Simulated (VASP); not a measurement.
A run of VASP 6.6.1 is set up as follows.

File POSCAR:

```
Ni
1.0
    0.0000000000      2.5484878774      2.5484878774
    2.5484878774      0.0000000000      2.5484878774
    2.5484878774      2.5484878774      0.0000000000
Ni
2
Direct
    0.1250000000      0.1250000000      0.1250000000
    0.8750000000      0.8750000000      0.8750000000
```

INCAR.step1

```
SYSTEM = Ni
ALGO = Normal
EDIFF = 1E-5
ENCUT = 520
GGA = PE
ISIF = 2
ISMEAR = -1
LASPH = .True.
LCHARG = .False.
LREAL = .False.
LWAVE = .True.
NBANDS = 17
NELM = 100
PREC = Accurate
SIGMA = 0.1
```

Contents of INCAR.step2:

```
SYSTEM = Ni
ALGO = Normal
EDIFF = 1E-6
ENCUT = 520
GGA = PE
HFSCREEN = 0.2079
ISIF = 2
ISMEAR = -1
ISTART = 1
LASPH = .True.
LCHARG = .False.
LHFCALC = .True.
LREAL = .False.
LWAVE = .False.
NBANDS = 17
NELM = 100
PREC = Accurate
PRECFOCK = Normal
SIGMA = 0.1
```

Contents of KPOINTS:

```
k-points
0
Gamma
  6 6 6
  0 0 0
```

Potentials or basis: VASP PAW PBE potentials, release 64 (Ni).

Command:

```sh
$ cat potpaw_PBE.64/Ni/POTCAR > POTCAR
$ cp INCAR.step1 INCAR
$ mpirun -np 1 vasp_std > vasp.out
$ cp INCAR.step2 INCAR
$ mpirun -np 1 vasp_std > vasp.out
```

Estimate the pressure.

-2.6 GPa.

Predict the band gap on the k mesh.

zero (bands 10 and 11 overlap by 0.71 eV).

Caveat: the PAW data sets were made with another functional, which shifts forces and pressure a little; the run has no spin polarisation. Spin polarisation is off, so any magnetic state and its effect on volume and gap are missing.

Timing: the HSE06 single point behind this (2 atoms in its input) took 1.7 h of wall time on one MPI rank of Intel Xeon 8259CL. The host was shared with other jobs, which can slow a run.
